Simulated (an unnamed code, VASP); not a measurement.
Hg: VASP beside the unnamed code

The input INCAR:

```
PREC = Accurate
ENCUT = 520
EDIFF = 1E-6
ISMEAR = 0
SIGMA = 0.1
LREAL = False
LASPH = True
NELM = 80
ALGO = Fast
ISIF = 2
LWAVE = False
LCHARG = True
GGA = PE
LELF = True
LVHAR = True
NBANDS = 25
```

The input KPOINTS:

```
regular mesh
0
Gamma
  18 18 18
```

The input POSCAR:

```
Hg
1.0
    1.5172995541      0.8760133060      7.3353815168
   -1.5172995541      0.8760133060      7.3353815168
    0.0000000000     -1.7520266120      7.3353815168
Hg
3
Direct
    0.0000000000      0.0000000000      0.0000000000
    0.2219355900      0.2219355900      0.2219355900
    0.7780644100      0.7780644100      0.7780644100
```

Input for the unnamed code:

```yaml
crystal:
  lattice:
    - [1.5172995541, 0.876013306, 7.3353815168]
    - [-1.5172995541, 0.876013306, 7.3353815168]
    - [0.0, -1.752026612, 7.3353815168]
  atoms:
    - { symbol: Hg, position: [0.0, 0.0, 0.0] }
    - { symbol: Hg, position: [0.22193559, 0.22193559, 0.22193559] }
    - { symbol: Hg, position: [0.77806441, 0.77806441, 0.77806441] }
basis:
  ecutwfc: 420
kpoints:
  mp_grid: { grid: [18, 18, 18] }
hamiltonian:
  xc: pbe
scf:
  occupations: { method: gaussian, width: 0.1 }
output:
  forces: true
  stress: true
  eigenvalues: true
```

Alike in both runs: task single point; functional PBE; k mesh 18 × 18 × 18; occupations gaussian, width 0.1 eV; no spin polarisation.

|  | VASP | unnamed code |
| --- | --- | --- |
| version | VASP 6.6.1 | unnamed code |
| potentials or method | VASP PAW PBE potentials, release 64 (Hg) | scalar-relativistic, plane waves, PAW |
| plane-wave cutoff (eV) | 520 | 420 |
| valence electrons in the cell | 36 | 60 |

|  | VASP | unnamed code | unnamed code less VASP |
| --- | --- | --- | --- |
| gap on the k mesh at the Fermi level (eV) | none | none | - |
| pressure (GPa) | 21.1 | 20.1 | -0.94 |
| traceless stress, the component that is largest in VASP (GPa) | 0.44 | 0.41 | -0.025 |
| rms of the force components (eV/Å) | 0.016 | 0.014 | -0.0018 |

Atom by atom the forces differ by 0.002 eV/Å (rms over components). A gap of «none» marks a metal or a gap that the smearing closes. VASP's potentials hold 36 valence electrons a cell and the unnamed code's 60, so a difference there can come from the potentials and not from the codes.

Neither program's run includes spin-orbit coupling.

Cost of the runs:

|  | VASP | unnamed code |
| --- | --- | --- |
| wall time | not given | 81 s |
| run on | 1 core | 1 thread |
| processor | Intel Xeon Platinum 8488C (Sapphire Rapids) | not recorded |
| launch command | `mpirun -np 1 vasp_std > vasp.out` | `dft run input.yaml --threads 1 --pin off --max-ram 1331MiB --backend cpu --events-out ev --progress --plain --runs-dir out` |

Each run was timed once on a host shared with other jobs, which can slow it. A time includes anything else that the run computed. The unnamed code was a development build.
